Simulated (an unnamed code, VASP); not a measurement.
Two plane-wave programs on Ga

```
Ga
1.0
     2.77842    0.00000    0.00000
     0.00000    3.28161    0.00000
    -1.34343    0.00000    3.99027
Ga
2
Direct
  0.13460 0.75000 0.77017
  0.86540 0.25000 0.22983
```

Alike in both runs: task relaxation of cell and atoms; functional BLYP; k mesh 10 × 8 × 7; occupations fermi-dirac, width 0.05 eV; no spin polarisation.

|  | VASP | unnamed code |
| --- | --- | --- |
| version | VASP 6.6.1 | unnamed code |
| potentials or method | VASP PAW PBE potentials, release 64 (Ga_d) | unnamed-code PAW |
| plane-wave cutoff (eV) | 600 | 420 |
| valence electrons in the cell | 26 | 26 |

VASP gave:

* gap on the k mesh at the Fermi level, each at its own relaxed structure (eV): none
* relaxed volume (Å³/atom): 21.68
* relaxed length of the cell vector where the two differ most in proportion (Å): 2.984

**Question.** Estimate the unnamed code's values.

**Answer.** gap on the k mesh at the Fermi level, each at its own relaxed structure (eV): none; relaxed volume (Å³/atom): 21.69; relaxed length of the cell vector where the two differ most in proportion (Å): 2.983.

VASP's potentials were made for PBE, not for BLYP. A gap of «none» marks a metal or a gap that the smearing closes.

Noted on VASP's run: the volume moved by over 15 %. Noted on the unnamed code's run: the volume moved by over 15 %; the plane-wave basis is chosen anew once the cell has moved, so the energies of steps on either side of that aren't comparable.

Cost of the runs:

- unnamed code: 24 s of wall time on 2 threads of an Arm Neoverse V2, started by `dft run input.yaml --threads 2 --pin off --max-ram 5632MiB --backend cpu --events-out ev --progress --plain --runs-dir out`.

Each run was timed once on a host shared with other jobs, which can slow it. The unnamed code's time covers its whole relaxation, of 8 steps. The unnamed code was a development build. These times show the scale of the cost.
